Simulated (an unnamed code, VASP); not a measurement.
# One calculation of MnS, two programs

```
Mn S
1.0
     0.00000    2.52000    2.52000
     2.52000    0.00000    2.52000
     2.52000    2.52000    0.00000
Mn S
1 1
Direct
  0.00000 0.00000 0.00000
  0.25000 0.25000 0.25000
```

Alike in both runs: task single point; functional PBE; k mesh 10 × 10 × 10; occupations gaussian, width 0.05 eV; no spin polarisation.

```csv
,VASP,unnamed code
version,VASP 6.6.1,unnamed code
potentials or method,"VASP PAW PBE potentials, release 64 (Mn_pv, S)","scalar-relativistic, plane waves, PAW"
plane-wave cutoff (eV),500,420
valence electrons in the cell,19,21
```

VASP gave:

| Property | Result |
| --- | --- |
| gap on the k mesh at the Fermi level (eV) | none |
| pressure (GPa) | -4.4 |

Task: Estimate the unnamed code's values.

Result: gap on the k mesh at the Fermi level (eV): none; pressure (GPa): -4.5.

A gap of «none» marks a metal or a gap that the smearing closes. The functional is the same, so the differences come from potentials, cutoffs and numerics. VASP's potentials hold 19 valence electrons a cell and the unnamed code's 21, so a difference there can come from the potentials and not from the codes.

Cost of the runs:

- unnamed code: 1.2 s of wall time on 1 thread of an Intel Xeon 6975P-C (Granite Rapids), started by `dft run input.yaml --threads 1 --pin off --max-ram 2560MiB --backend cpu --events-out ev --progress --plain --runs-dir out`.

Each run was timed once on a host shared with other jobs, which can slow it. A run may also have computed things that aren't shown. The unnamed code was a development build.
